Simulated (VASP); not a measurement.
# Ta (Im-3m) in VASP: single point with LDA

Aim: the single point of Ta with LDA.

All numbers are computed with VASP 6.6.1; they aren't measurements. Logs are shortened: lines on timing, memory, paths and dates and some standing lists are left out, and cuts for length are marked.

## Step 1: The cell of the first run

The structure is cubic, space group Im-3m (No. 229). Conventional cell: a = 3.280 Å, b = 3.280 Å, c = 3.280 Å, α = 90.00°, β = 90.00°, γ = 90.00°. Ta (site symmetry m-3m) has 14 Ta at 2.84 to 3.28 Å within 3.7 Å.

## Step 2: Single point, LDA

Contents of INCAR:

```
SYSTEM = Ta
ALGO = Normal ; EDIFF = 1E-6
ENCUT = 500 ; GGA = CA
GGA_COMPAT = .FALSE. ; ISIF = 2
ISMEAR = 0 ; LASPH = .TRUE.
LCHARG = .FALSE. ; LREAL = .FALSE.
LWAVE = .FALSE. ; NBANDS = 12
NELM = 120 ; PREC = Accurate
SIGMA = 0.1
```

Contents of KPOINTS:

```
k-points
0
G
  8 8 8
  0 0 0
```

Contents of POSCAR:

```
Ta
1.0
   -1.6400000000      1.6400000000      1.6400000000
    1.6400000000     -1.6400000000      1.6400000000
    1.6400000000      1.6400000000     -1.6400000000
Ta
1
Direct
    0.0000000000      0.0000000000      0.0000000000
```

Potentials or basis: VASP PAW LDA potentials, release 64 (Ta_pv).

On the command line:

```
> cat potpaw_LDA.64/Ta_pv/POTCAR > POTCAR
> mpirun -np 1 vasp_std > vasp.out
```

OUTCAR:

```text
SYSTEM = Ta
   EDIFF = 1E-6
   ENCUT = 500
   GGA = CA
   ISIF = 2
   ISMEAR = 0
   LASPH = .TRUE.
   LREAL = .FALSE.
   NELM = 120
   PREC = Accurate

 ion  position               nearest neighbor table
   1  0.000  0.000  0.000-

  LATTYP: Found a body centered cubic cell.
 ALAT       =     3.2800000000

  Lattice vectors:

 A1 = (  -1.6400000000,   1.6400000000,   1.6400000000)
 A2 = (   1.6400000000,  -1.6400000000,   1.6400000000)
 A3 = (   1.6400000000,   1.6400000000,  -1.6400000000)

Analysis of symmetry for initial positions (statically):
=====================================================================
 Subroutine PRICEL returns:
 Original cell was already a primitive cell.

 Routine SETGRP: Setting up the symmetry group for a
 body centered cubic supercell.

 Subroutine GETGRP returns: Found 48 space group operations
 (whereof 48 operations were pure point group operations)
 out of a pool of 48 trial point group operations.

The static configuration has the point symmetry O_h .

Analysis of symmetry for dynamics (positions and initial velocities):
=====================================================================
 Subroutine PRICEL returns:
 Original cell was already a primitive cell.

 Routine SETGRP: Setting up the symmetry group for a
 body centered cubic supercell.

 Subroutine GETGRP returns: Found 48 space group operations
 (whereof 48 operations were pure point group operations)
 out of a pool of 48 trial point group operations.

The dynamic configuration has the point symmetry O_h .

 Subroutine INISYM returns: Found 48 space group operations
 (whereof 48 operations are pure point group operations),
 and found     1 'primitive' translations

----------------------------------------------------------------------------------------

                                     Primitive cell

  volume of cell :      17.6438

  direct lattice vectors                    reciprocal lattice vectors
    -1.640000000  1.640000000  1.640000000     0.000000000  0.304878049  0.304878049
     1.640000000 -1.640000000  1.640000000     0.304878049  0.000000000  0.304878049
     1.640000000  1.640000000 -1.640000000     0.304878049  0.304878049  0.000000000

  length of vectors
     2.840563324  2.840563324  2.840563324     0.431162671  0.431162671  0.431162671

  position of ions in fractional coordinates (direct lattice)
     0.000000000  0.000000000  0.000000000

  ion indices of the primitive-cell ions
   primitive index   ion index
                 1           1

----------------------------------------------------------------------------------------

 KPOINTS: k-points

Automatic generation of k-mesh.
 Grid dimensions read from file:
 generate k-points for:    8    8    8

 Generating k-lattice:

  Cartesian coordinates                     Fractional coordinates (reciprocal lattice)
     0.000000000  0.038109756  0.038109756     0.125000000  0.000000000  0.000000000
     0.038109756  0.000000000  0.038109756     0.000000000  0.125000000  0.000000000
     0.038109756  0.038109756  0.000000000     0.000000000  0.000000000  0.125000000

  Length of vectors
     0.053895334  0.053895334  0.053895334

  Shift w.r.t. Gamma in fractional coordinates (k-lattice)
     0.000000000  0.000000000  0.000000000

 Subroutine IBZKPT returns following result:
 ===========================================

 Found     29 irreducible k-points:

 Following reciprocal coordinates:
            Coordinates               Weight
  0.000000  0.000000  0.000000      1.000000
  0.125000  0.000000  0.000000     12.000000
  0.250000  0.000000  0.000000     12.000000
  0.375000  0.000000  0.000000     12.000000
  0.500000  0.000000  0.000000      6.000000
  0.125000  0.125000  0.000000     24.000000
[... 16 lines left out ...]
 -0.250000  0.250000  0.250000      6.000000
 -0.375000  0.375000  0.250000     24.000000
 [... further k-points ...]
   k-points           NKPTS =     29   k-points in BZ     NKDIM =     29   number of bands    NBANDS=     12
   number of dos      NEDOS =    301   number of ions     NIONS =      1
   total plane-waves  NPLWV =  13824
   dimension x,y,z NGX =    24 NGY =   24 NGZ =   24
   dimension x,y,z NGXF=    48 NGYF=   48 NGZF=   48
   ions per type =               1
   NGX,Y,Z   is equivalent  to a cutoff of  14.05, 14.05, 14.05 a.u.
   NGXF,Y,Z  is equivalent  to a cutoff of  28.09, 28.09, 28.09 a.u.
 SYSTEM =  Ta
   PREC   = accura    normal or accurate (medium, high low for compatibility)
   ISTART =      0    job   : 0-new  1-cont  2-samecut
   ICHARG =      2    charge: 1-file 2-atom 10-const
   ISPIN  =      1    spin polarized calculation?
   LNONCOLLINEAR =      F non collinear calculations
   LSORBIT =      F    spin-orbit coupling
   LASPH  =      T    aspherical Exc in radial PAW
   ENCUT  =  500.0 eV  36.75 Ry    6.06 a.u.   5.18  5.18  5.18*2*pi/ulx,y,z
   NELM   =    120;   NELMIN=  2; NELMDL= -5     # of ELM steps
   EDIFF  = 0.1E-05   stopping-criterion for ELM
   LREAL  =      F    real-space projection
   EDIFFG = 0.1E-04   stopping-criterion for IOM
   NSW    =      0    number of steps for IOM
   IBRION =     -1    ionic relax: 0-MD 1-quasi-New 2-CG
   NFREE  =      0    steps in history (QN), initial steepest desc. (CG)
   ISIF   =      2    stress and relaxation
   ISYM   =      2    0-nonsym 1-usesym 2-fastsym
   POTIM  = 0.5000    time-step for ionic-motion
   TEBEG  =    0.0;   TEEND  =   0.0 temperature during run
   PSTRESS=    0.0 pullay stress
   NELECT =      11.0000    total number of electrons
   NUPDOWN=      -1.0000    fix difference up-down
   EMIN   =  10.00;   EMAX   =-10.00  energy-range for DOS
   EFERMI =   0.00;   METHOD = LEGACY
   ISMEAR =     0;   SIGMA  =   0.10  broadening in eV -4-tet -1-fermi 0-gaus
   EFERMI_NEDOS =   21; number of points for ismear=-14 and -15
   IALGO  =     38    algorithm
   IMIX   =      4    mixing-type and parameters
     AMIX     =   0.40;   BMIX     =  1.00
     AMIX_MAG =   1.60;   BMIX_MAG =  1.00
  volume/ion in A,a.u.               =      17.64       119.07
  Fermi-wavevector in a.u.,A,eV,Ry     =   1.398541  2.642859 26.611867  1.955917
  Thomas-Fermi vector in A             =   2.521689
   LORBIT       =      0    0 simple, 1 ext, 2 COOP (PROOUT), +10 PAW based schemes
   GGA     = CA    functional components
   LHFCALC =     F    Hartree Fock is set to
   AEXX    =    0.0000 exact exchange contribution
   IVDW    =     0    specifies the selected vdW correction
   LEPSILON=     F    determine dielectric tensor
   LRPA    =     F    only Hartree local field effects (RPA)
 non-spin polarized calculation
 Gauss-broadening in eV      SIGMA  =   0.10
  energy-cutoff  :      500.00
  volume of cell :       17.64
 maximum number of plane-waves:       466
 NGX is ok and might be reduce to    24

 number of electron      11.0000002 magnetization

 Free energy of the ion-electron system (eV)
  ---------------------------------------------------
  ext. energy  EPLUGINS =         0.00000000
  ---------------------------------------------------
  free energy    TOTEN  =       -12.85938645 eV

  energy without entropy =      -12.85569847  energy(sigma->0) =      -12.85754246

 E-fermi :   5.5324     XC(G=0): -12.8988

 val. band max:        5.4639506217   @ k =   0.2500   0.0000   0.0000
 cond. band min:       5.5660495424   @ k =  -0.2500   0.2500   0.1250
 fundamental gap:      0.1020989207
 Fermi energy:         5.5324150490

 k-point     1 :       0.0000    0.0000    0.0000
  band No.  band energies     occupation
      1     -27.2352      2.00000
      2     -27.2352      2.00000
      3     -27.2352      2.00000
      4      -2.3491      2.00000
      5       6.2477      0.00000
      6       6.2477      0.00000
      7       6.2477      0.00000
      8       9.5789      0.00000
      9       9.5789      0.00000
     10      19.3467      0.00000
     11      20.7420      0.00000
     12      20.7420      0.00000

 k-point     2 :       0.1250    0.0000    0.0000
  band No.  band energies     occupation
      1     -27.4384      2.00000
      2     -27.2976      2.00000
      3     -27.2364      2.00000
      4      -1.6523      2.00000
      5       5.8182      0.00005
      6       6.0722      0.00000
      7       6.9467      0.00000
      8       9.0333      0.00000
      9       9.5929      0.00000
     10      19.3464      0.00000
     11      21.2920      0.00000
     12      21.9563      0.00000

 k-point     3 :       0.2500    0.0000    0.0000
  band No.  band energies     occupation
      1     -27.9050      2.00000
      2     -27.4455      2.00000
      3     -27.2395      2.00000
      4      -0.0146      2.00000
      5       4.9366      2.00000
      6       5.4640      1.66707
      7       8.9274      0.00000
      8       8.9883      0.00000
      9       9.7713      0.00000
     10      19.3441      0.00000
     11      20.9804      0.00000
     12      22.6871      0.00000
[... 286 lines left out ...]
 k-point    23 :      -0.2500    0.2500    0.2500
  band No.  band energies     occupation
      1     -27.9306      2.00000
      2     -27.6733      2.00000
      3     -27.6733      2.00000
      4       1.9304      2.00000
      5       4.5408      2.00000
      6       6.8254      0.00000
      7       6.8254      0.00000
      8       8.7768      0.00000
      9      10.6639      0.00000
     10      19.3409      0.00000
     11      20.4944      0.00000
     12      25.4435      0.00000

 k-point    24 :      -0.3750    0.3750    0.2500
  band No.  band energies     occupation
      1     -28.1919      2.00000
      2     -27.8287      2.00000
      3     -27.7127      2.00000
      4       2.7384      2.00000
      5       3.5200      2.00000
      6       6.8336      0.00000
      7       7.5424      0.00000
      8      11.0806      0.00000
      9      11.2426      0.00000
     10      19.3301      0.00000
     11      19.9400      0.00000
     12      22.2762      0.00000

 [... further k-points ...]
[... 5 lines left out ...]
  --------------------------------------------------------------------------------------
  -------------------------------------------------------------------------------------
  Total       -0.6364873     -0.6364873     -0.6364873      0.0000000     -0.0000000     -0.0000000
  in kB      -57.7974617    -57.7974617    -57.7974617      0.0000000     -0.0000000     -0.0000000
  external PRESSURE =     -57.7974617 kB  Pullay stress =       0.0000000 kB

 VOLUME and BASIS-vectors are now :
 -----------------------------------------------------------------------------
  energy-cutoff  :      500.00
  volume of cell :       17.64
      direct lattice vectors                 reciprocal lattice vectors
    -1.640000000  1.640000000  1.640000000     0.000000000  0.304878049  0.304878049
     1.640000000 -1.640000000  1.640000000     0.304878049  0.000000000  0.304878049
     1.640000000  1.640000000 -1.640000000     0.304878049  0.304878049  0.000000000

 POSITION                                       TOTAL-FORCE (eV/Angst)
 -----------------------------------------------------------------------------------
      0.00000      0.00000      0.00000         0.000000      0.000000     -0.000000
 -----------------------------------------------------------------------------------
    total drift:                                0.000000      0.000000     -0.000000

  FREE ENERGIE OF THE ION-ELECTRON SYSTEM (eV)
  ---------------------------------------------------
  free  energy   TOTEN  =       -12.8593864462 eV

  energy  without entropy=      -12.8556984673  energy(sigma->0) =      -12.85754246
```

Run time: 4.8 s. Hardware: 1 thread of Intel Xeon 8259CL, shared host; peak memory 0.13 GiB.

What came out:

```yaml
Free_energy: -12.8594 eV
Pressure: -5.8 GPa
Band_gap_on_the_k_mesh: zero (an odd number of electrons rules out a gap without spin polarisation)
```

Levels at points of the mesh, in eV from the Fermi level:
| k point | band 1 | band 2 | band 3 | band 4 | band 5 | band 6 | band 7 | band 8 | band 9 | band 10 |
| --- | --- | --- | --- | --- | --- | --- | --- | --- | --- | --- |
| (0.00, 0.00, 0.00) | -32.77 | -32.77 | -32.77 | -7.88 | 0.72 | 0.72 | 0.72 | 4.05 | 4.05 | 13.81 |
| (0.50, 0.00, 0.00) | -34.05 | -33.18 | -32.78 | -4.42 | -1.60 | 1.87 | 3.94 | 4.98 | 8.00 | 12.07 |
| (0.50, 0.50, 0.50) | -33.66 | -33.66 | -33.66 | -3.90 | -3.90 | 7.00 | 7.00 | 7.00 | 8.98 | 8.98 |

Caveat: the cell stands under tension; spin-orbit coupling is left out, which moves the levels of the heavy elements.

The gap in the log of VASP goes by the Fermi energy; the results here count the filled bands.